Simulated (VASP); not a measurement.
# HfB2Br: single point with PBE

The system is HfB2Br, a sheet with vacuum.

```
Hf B Br
1.0
     4.32699    0.00000    0.00000
     0.00000    4.32699    0.00000
     0.00000    0.00000   27.61686
Hf B Br
1 2 1
Direct
  0.50000 0.50000 0.27157
  0.00000 0.50000 0.31020
  0.50000 0.00000 0.23295
  0.00000 0.00000 0.27157
```

The cell was generated, and may not be a known phase.

* Program: VASP 6.6.1
* Task: single point
* Functional: PBE
* Potentials or basis: VASP PAW PBE potentials, release 64 (Hf_pv, B, Br)
* Cutoff: 420 eV
* k mesh: 10 × 10 × 1
* Occupations: gaussian, width 0.1 eV
* Spin: no spin polarisation
* Dipole correction: yes
* Further INCAR settings: ALGO = Normal; EDIFF = 1e-06; NBANDS = 20; NELMDL = -8

```json
{
 "Band gap on the k mesh": "zero (an odd number of electrons rules out a gap without spin polarisation)"
}
```

Forces in eV/Å, atoms in the order of the input:
```
Hf   0.000  0.000  0.000
B    0.000  0.000 -0.003
B    0.000  0.000  0.003
Br   0.000  0.000  0.000
```

Levels at points of the mesh, in eV from the Fermi level:
```
           k point  band 9  band 10  band 11  band 12  band 13  band 14
(0.00, 0.00, 0.00)   -3.65    -0.75    -0.75    -0.61     0.05     1.09
(0.50, 0.00, 0.00)   -2.39    -1.03    -0.59     0.66     1.30     2.05
(0.50, 0.50, 0.00)   -2.33    -2.33    -0.56     0.79     2.01     2.52
```

It took 5 min on 1 thread of Intel Xeon 8481C (shared host), peak memory 0.51 GiB.

Caveat: spin-orbit coupling is left out, which moves the levels of the heavy elements; an odd number of electrons without spin polarisation forces a metal; a magnetic or distorted state may lie lower.
